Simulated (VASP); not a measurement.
## Br: single point with HSE06

Crystal: Br.

```
CELL_PARAMETERS angstrom
3.89843 -2.15463 0.00000
3.89843 2.15463 0.00000
0.00000 0.00000 8.68710
ATOMIC_POSITIONS crystal
Br 0.85847 0.14153 0.11805
Br 0.14153 0.85847 0.88195
Br 0.35847 0.64153 0.38195
Br 0.64153 0.35847 0.61805
```

```
Program             : VASP 6.6.1
Task                : single point
Functional          : HSE06
Potentials or basis : VASP PAW PBE potentials, release 64 (Br)
Cutoff              : 520 eV
k mesh              : 4 × 4 × 2
Occupations         : gaussian, width 0.05 eV
Spin                : no spin polarisation
```

| Quantity | Value |
| --- | --- |
| Pressure | -0.9 GPa |
| Largest force | 0.794 eV/Å |
| Band gap on the k mesh | 2.53 eV (least direct gap 2.59 eV) |

Forces in eV/Å, atoms in the order of the input:
```
Br   0.000 -0.385 -0.694
Br   0.000  0.385  0.694
Br   0.000 -0.385  0.694
Br   0.000  0.385 -0.694
```

Stress tensor (GPa, compression positive):
```
 0.14  0.00  0.00
 0.00 -0.62  0.00
 0.00  0.00 -2.35
```

Levels at points of the mesh, in eV from the valence-band top:
```
           k point  band 12  band 13  band 14  band 15  band 16  band 17
(0.00, 0.00, 0.00)    -0.66    -0.38    -0.06     2.53     3.49     6.71
(0.50, 0.00, 0.00)    -1.11    -0.65    -0.65     3.51     3.51     8.12
(0.50, 0.50, 0.00)    -1.35    -0.43    -0.16     2.56     3.39     8.35
(0.00, 0.00, 0.50)    -1.01    -0.32    -0.32     2.85     2.85     7.39
(0.50, 0.00, 0.50)    -0.74     0.00     0.00     3.04     3.04     8.43
(0.50, 0.50, 0.50)    -1.06    -0.76    -0.76     2.84     2.84     9.38
```

It took 72 min on 1 thread of Intel Xeon 8259CL, with other jobs on the host, peak memory 0.43 GiB.

Caveat: this functional lacks dispersion, which holds the molecules together, so the pressure and a relaxed volume are unreliable; the PAW data sets were made with another functional, which shifts forces and pressure a little. A k mesh can miss the band edges.
